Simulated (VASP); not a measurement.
Write the native input for VASP 6.6.1 that does the following.

```
Task                   : single point
Functional             : PBEsol
Potentials or basis    : VASP PAW PBE potentials, release 64 (Cr_pv)
Cutoff                 : 520 eV
k mesh                 : 4 × 4 × 4
Occupations            : gaussian, width 0.1 eV
Spin                   : no spin polarisation
Dipole correction      : no
Further INCAR settings : ALGO = Normal; EDIFF = 1e-06; NBANDS = 58
```

The structure of Cr lies in POSCAR:

```
Cr
1.0
    4.4876104336      0.0000000000      0.0000000000
    0.0000000000      4.4876104336      0.0000000000
    0.0000000000      0.0000000000      4.4876104336
Cr
8
Direct
    0.5000000000      0.5000000000      0.5000000000
    0.0000000000      0.0000000000      0.0000000000
    0.2500000000      0.0000000000      0.5000000000
    0.5000000000      0.2500000000      0.0000000000
    0.5000000000      0.7500000000      0.0000000000
    0.7500000000      0.0000000000      0.5000000000
    0.0000000000      0.5000000000      0.7500000000
    0.0000000000      0.5000000000      0.2500000000
```

One way to write it, as run:

INCAR

```
ALGO = Normal
EDIFF = 1E-6
ENCUT = 520
GGA = PS
ISIF = 2
ISMEAR = 0
LASPH = True
LCHARG = True
LELF = True
LREAL = False
LVHAR = True
LWAVE = False
NBANDS = 58
NELM = 60
PREC = Accurate
SIGMA = 0.1
```

KPOINTS

```
k-points
0
Gamma
  4 4 4
```

Potentials or basis: VASP PAW PBE potentials, release 64 (Cr_pv).

The run is started by

```sh
$ cat potpaw_PBE.64/Cr_pv/POTCAR > POTCAR
$ mpirun -np 1 vasp_std > vasp.out
```

It gave:

```
Pressure               : -0.5 GPa
Band gap on the k mesh : zero (bands 48 and 49 overlap by 0.53 eV)
```

Caveat: the PAW data sets were made with another functional, which shifts forces and pressure a little; the run has no spin polarisation.

Run time: 30 s on 1 thread of Intel(R) Xeon(R) 6975P-C (Granite Rapids), with other jobs on the host, peak memory 0.2 GiB.
